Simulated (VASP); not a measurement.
Runs of VASP 6.6.1 on GaGe. The structure is that of space group Pm-3m (No. 221), or close to it. The cells are those of the table. 

```csv
task,cell,k mesh,cutoff (eV),gap on the mesh (eV),pressure (GPa)
relaxation of cell and atoms,"relaxed from a = 3.668 Å, 2 atoms",6 × 6 × 6,600,-,0.0
single point,"a = 3.329 Å, 2 atoms",6 × 6 × 6,520,none,-0.5
single point,"a = 3.329 Å, 2 atoms",16 × 16 × 16,520,none,0.0
single point,"a = 3.668 Å, 2 atoms",6 × 6 × 6,520,none,(a)
```

Alike in all rows: level r2SCAN; potentials or basis VASP PAW PBE potentials, release 64 (Ga_d, Ge_d); no spin polarisation; smearing gaussian 0.1 eV.

Question: Estimate the missing entries.

Answer: (a) -9.0.

Caveats: the PAW data sets were made with another functional, which shifts forces and pressure a little; an odd number of electrons without spin polarisation forces a metal (at least some runs); a magnetic or distorted state may lie lower (at least some runs); the highest band is partly filled, so the run has too few bands (at least some runs); the cell stands under tension (at least some runs).

A k mesh can miss the band edges, and the runs leave out spin-orbit coupling on Ga, Ge.

A gap of «none» marks levels without a gap at the run's occupations.

Wall time of the runs with 2 atoms in the input: r2SCAN single point (3 runs), 26 s to 2.9 min each; r2SCAN cell relaxation, 99 s. They ran on one MPI rank of Intel Xeon 6975P-C (Granite Rapids). Launch command: `mpirun -np 1 vasp_std > vasp.out`. Each time covers all that its run computed. The hosts were shared, so the times are rough.
